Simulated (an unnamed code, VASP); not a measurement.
Two plane-wave programs on Al3GaN4

The input POSCAR:

```
Al3GaN4
1.0
   -5.0380822009      0.0000000000     -0.0000609628
    0.0000000000     -3.1249488261      0.0000000000
   -0.5103897048      0.0000000000     10.8207798648
Al Ga N
6 2 8
Direct
    0.4289505844      0.5000000000      0.7082775373
    0.4789505844      0.5000000000      0.2082775373
    0.9951215324      0.5000000000      0.0421009685
    0.9451215324      0.5000000000      0.5421009685
    0.9199484510      1.0000000000      0.7904722320
    0.9699484510      1.0000000000      0.2904722320
    0.4047300894      1.0000000000      0.9577522322
    0.4547300894      1.0000000000      0.4577522322
    0.7935121707      1.0000000000      0.9578085062
    0.8435121707      1.0000000000      0.4578085062
    0.8065027958      0.5000000000      0.7082161458
    0.8565027958      0.5000000000      0.2082161458
    0.3700873504      0.5000000000      0.0449905032
    0.3200873504      0.5000000000      0.5449905032
    0.2978279758      1.0000000000      0.7875823748
    0.3478279758      1.0000000000      0.2875823748
```

File INCAR.step1:

```
SYSTEM = Al3GaN4
PREC = Accurate
ENCUT = 520
ISMEAR = 0
SIGMA = 0.05
LREAL = Auto
LASPH = .TRUE.
NELM = 60
NBANDS = 56
GGA = PE
ALGO = Normal
EDIFF = 1E-4
LWAVE = .TRUE.
LCHARG = .FALSE.
```

Contents of INCAR.step2:

```
SYSTEM = Al3GaN4
PREC = Accurate
ENCUT = 520
EDIFF = 1E-7
ISMEAR = 0
SIGMA = 0.05
LREAL = Auto
LASPH = .TRUE.
NELM = 60
ALGO = Normal
ISIF = 2
LWAVE = .FALSE.
LCHARG = .FALSE.
METAGGA = R2SCAN
LMIXTAU = .TRUE.
NBANDS = 56
ISTART = 1
```

Contents of KPOINTS:

```
Automatic mesh
0
G
  5 7 2
  0 0 0
```

Input for the unnamed code:

```yaml
crystal:
  lattice:
    - [-5.0380822009, 0.0, -6.09628e-05]
    - [0.0, -3.1249488261, 0.0]
    - [-0.5103897048, 0.0, 10.8207798648]
  atoms:
    - { symbol: Al, position: [0.4289505844, 0.5, 0.7082775373] }
    - { symbol: Al, position: [0.4789505844, 0.5, 0.2082775373] }
    - { symbol: Al, position: [0.9951215324, 0.5, 0.0421009685] }
    - { symbol: Al, position: [0.9451215324, 0.5, 0.5421009685] }
    - { symbol: Al, position: [0.919948451, 1.0, 0.790472232] }
    - { symbol: Al, position: [0.969948451, 1.0, 0.290472232] }
    - { symbol: Ga, position: [0.4047300894, 1.0, 0.9577522322] }
    - { symbol: Ga, position: [0.4547300894, 1.0, 0.4577522322] }
    - { symbol: "N", position: [0.7935121707, 1.0, 0.9578085062] }
    - { symbol: "N", position: [0.8435121707, 1.0, 0.4578085062] }
    - { symbol: "N", position: [0.8065027958, 0.5, 0.7082161458] }
    - { symbol: "N", position: [0.8565027958, 0.5, 0.2082161458] }
    - { symbol: "N", position: [0.3700873504, 0.5, 0.0449905032] }
    - { symbol: "N", position: [0.3200873504, 0.5, 0.5449905032] }
    - { symbol: "N", position: [0.2978279758, 1.0, 0.7875823748] }
    - { symbol: "N", position: [0.3478279758, 1.0, 0.2875823748] }
basis:
  ecutwfc: 500
kpoints:
  mp_grid: { grid: [5, 7, 2] }
hamiltonian:
  xc: r2scan
scf:
  occupations: { method: gaussian, width: 0.05 }
output:
  forces: true
  stress: true
  eigenvalues: true
```

Alike in both runs: task single point; functional r2SCAN; k mesh 5 × 7 × 2; occupations gaussian, width 0.05 eV; no spin polarisation.

|  | VASP | unnamed code |
| --- | --- | --- |
| version | VASP 6.6.1 | unnamed code |
| potentials or method | VASP PAW PBE potentials, release 64 (Al, Ga_d, N) | scalar-relativistic, plane waves, PAW |
| plane-wave cutoff (eV) | 520 | 500 |
| valence electrons in the cell | 84 | 84 |

|  | VASP | unnamed code | unnamed code less VASP |
| --- | --- | --- | --- |
| gap on the k mesh at the Fermi level (eV) | 2.93 | 2.92 | -0.011 |
| least direct gap on the mesh (eV) | 2.93 | 2.92 | -0.011 |
| pressure (GPa) | 1.1 | 1.1 | -0.03 |
| traceless stress, the component that is largest in VASP (GPa) | 5.47 | 5.49 | +0.017 |
| rms of the force components (eV/Å) | 1.167 | 1.154 | -0.0124 |

VASP's potentials were made for PBE, not for r2SCAN. Atom by atom the forces differ by 0.032 eV/Å (rms over components). With one functional, cell and mesh, what is left measures potentials, basis and numerics.

Time and hardware:

- unnamed code: 26 s of wall time on 2 threads of an Arm Neoverse V1, started by `dft run input.yaml --threads 2 --pin off --max-ram 5120MiB --backend cpu --events-out ev --progress --plain --runs-dir out`.

Each run was timed once on a host shared with other jobs, which can slow it. A time includes anything else that the run computed. The unnamed code was a development build.
